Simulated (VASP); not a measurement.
Input of a VASP 6.6.1 run:

INCAR

```
SYSTEM = Ti12H
PREC     = Accurate       ! precision mode
ENCUT    = 520            ! plane-wave cutoff, eV
EDIFF    = 1E-6           ! SCF threshold, eV
ISMEAR   = -1             ! smearing method
SIGMA    = 0.05           ! smearing width, eV
LREAL    = .False.        ! projectors in reciprocal space
LASPH    = .True.         ! aspherical terms in the spheres
NELM     = 60             ! most SCF steps
ALGO     = Normal         ! electronic algorithm
ISIF     = 2              ! what is computed and relaxed
LWAVE    = .False.        ! write WAVECAR
LCHARG   = .False.        ! write CHGCAR
GGA      = PE             ! functional
IVDW     = 12             ! dispersion correction
NBANDS   = 84             ! bands
```

The input KPOINTS:

```
regular mesh
0
Gamma
  2 2 2
  0 0 0
```

Contents of POSCAR:

```
Ti12H
1.0
    5.9000000000      0.0000000000      0.0000000000
   -4.4250000000      7.6643250000      0.0000000000
    0.0000000000      0.0000000000      4.6846000000
Ti H
12 1
Direct
    0.0170154566      0.0020093094     -0.0125731119
    0.1729107391      0.2068414374      0.4789523118
    0.0098339465      0.3362983694     -0.0107159629
    0.1296921910      0.5237251813      0.5004909704
   -0.0219394661      0.6729620678      0.0131494685
    0.1267564773      0.8698221957      0.5288818682
    0.5236145631      0.0137911688     -0.0008538616
    0.6272598708      0.2028097712      0.4881953635
    0.5249096126      0.3540037772     -0.0000853862
    0.6795659766      0.5617715846      0.5152841224
    0.4932686030      0.6719965555      0.0240148572
    0.6679086330      0.8820476689      0.5052512488
    0.3097859117      0.7490026845      0.7525509115
```

Potentials or basis: VASP PAW PBE potentials, release 64 (Ti_sv, H).

Run with:

```console
$ cat potpaw_PBE.64/Ti_sv/POTCAR potpaw_PBE.64/H/POTCAR > POTCAR
$ mpirun -np 1 vasp_std > vasp.out
```

Question: Estimate the pressure.

Answer: -6.2 GPa.

Question: Predict the dispersion energy per atom.

Answer: -0.561 eV.

Forces on the atoms (eV/Å):
```
Ti  -0.372  0.433  0.655
Ti  -0.989  0.212  0.071
Ti  -0.288 -0.321  0.119
Ti   0.248  0.539 -0.004
Ti   0.833 -0.060  0.265
Ti   1.220  0.236 -0.795
Ti  -0.327 -0.160 -0.158
Ti   1.146  0.216  0.097
Ti   0.008 -0.396  0.060
Ti  -0.837 -1.109 -0.169
Ti   0.025 -0.077 -0.163
Ti  -0.650  0.192  0.066
H   -0.017  0.296 -0.042
```

Caveat: the k points lie up to 0.67 Å⁻¹ apart, too coarse for converged energies and pressures of a metal.

Time and hardware: the PBE+D3(BJ) single point behind this (13 atoms in its input) needed 7.1 min of wall time on one MPI rank of Intel Xeon Platinum 8259CL (Skylake/Cascade Lake). The host was shared with other jobs.
